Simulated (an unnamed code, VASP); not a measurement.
## Ti4Bi2Te: VASP beside the unnamed code

```
Ti Bi Te
1.0
     3.95815    0.00000    0.00000
     0.00000    3.95815    0.00000
     0.00000    0.00000   10.10162
Ti Bi Te
4 2 1
Direct
  0.50000 0.50000 0.00000
  0.00000 0.00000 0.00000
  0.50000 0.00000 0.33311
  0.00000 0.50000 0.66689
  0.50000 0.00000 0.76585
  0.00000 0.50000 0.23415
  0.50000 0.50000 0.50000
```

Change from the starting cell: species swapped into the Pr2CdSb4 type (P-4m2, No. 115).

Alike in both runs: task relaxation of cell and atoms; functional PBE; k mesh 4 × 4 × 2; occupations gaussian, width 0.2 eV; no spin polarisation.

|  | VASP | unnamed code |
| --- | --- | --- |
| version | VASP 6.6.1 | unnamed code |
| potentials or method | VASP PAW PBE potentials, release 64 (Ti_sv, Bi_d, Te) | scalar-relativistic, plane waves, PAW |
| plane-wave cutoff (eV) | 600 | 420 |
| valence electrons in the cell | 84 | 94 |

```csv
,VASP,unnamed code,unnamed code less VASP
"gap on the k mesh at the Fermi level, each at its own relaxed structure (eV)",none,none,-
relaxed volume (Å³/atom),22.49,22.36,-0.126
relaxed length of the cell vector where the two differ most in proportion (Å),10.152,10.103,-0.0489
```

A gap of «none» marks a metal or a gap that the smearing closes. VASP's potentials hold 84 valence electrons a cell and the unnamed code's 94, so a difference there can come from the potentials and not from the codes.

The k mesh is coarse, so the values compare programs but aren't converged. Neither program's run includes spin-orbit coupling.

How long it took:

|  | VASP | unnamed code |
| --- | --- | --- |
| wall time | not given | 126 s |
| run on | 1 core | 1 thread |
| processor | Intel Xeon 6975P-C (Granite Rapids) | Intel Xeon at 2.5 GHz (Skylake/Cascade Lake) |
| launch command | `mpirun -np 1 vasp_std > vasp.out` | `dft run input.yaml --threads 1 --pin off --max-ram 2560MiB --backend cpu --events-out ev --progress --plain --runs-dir out` |

Each time is that of a single run on a host shared with other jobs, which can slow it. The unnamed code's time covers its whole relaxation, of 5 steps. The unnamed code was a development build.
